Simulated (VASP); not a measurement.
HfO2, 6 atoms in the cell. It takes space group P4_2/nmc (No. 137, tetragonal). Conventional cell: a = 3.558 Å, b = 3.558 Å, c = 5.172 Å, α = 90.00°, β = 90.00°, γ = 90.00°. Hf (site symmetry -4m2) has 8 O at 2.05 to 2.37 Å within 2.7 Å. O (site symmetry 2mm) has 4 Hf at 2.05 to 2.37 Å and 6 O at 2.57 to 2.59 Å within 2.7 Å. 

```yaml
Program: VASP 6.6.1
Task: relaxation of cell and atoms
Functional: PBE
Potentials_or_basis: VASP PAW PBE potentials, release 64 (Hf_pv, O)
Cutoff: 600 eV
k_mesh: 8 × 8 × 5
Occupations: fermi-dirac, width 0.05 eV
Spin: no spin polarisation
Hubbard_terms: Hf d U = 3.0 eV
Dipole_correction: no
Further_INCAR_settings: ALGO = Normal; EDIFF = 1e-07; IBRION = 2; EDIFFG = -0.01; NSW = 60; ISIF = 3
```

Potentials or basis: VASP PAW PBE potentials, release 64 (Hf_pv, O).

Launch:

```console
$ cat potpaw_PBE.64/Hf_pv/POTCAR potpaw_PBE.64/O/POTCAR > POTCAR
$ mpirun -np 1 vasp_std > vasp.out
```

Hardware: 1 thread of AMD EPYC 7R43 64-Core Processor (Zen 3), on a shared host.

Problem. Estimate the wall time of this run.

Solution. Run time: 20 min on 1 thread of AMD EPYC 7R43 64-Core Processor (Zen 3), with other jobs on the host, peak memory 0.21 GiB. Counts: scf iterations 160, k points 45, ion steps 16.
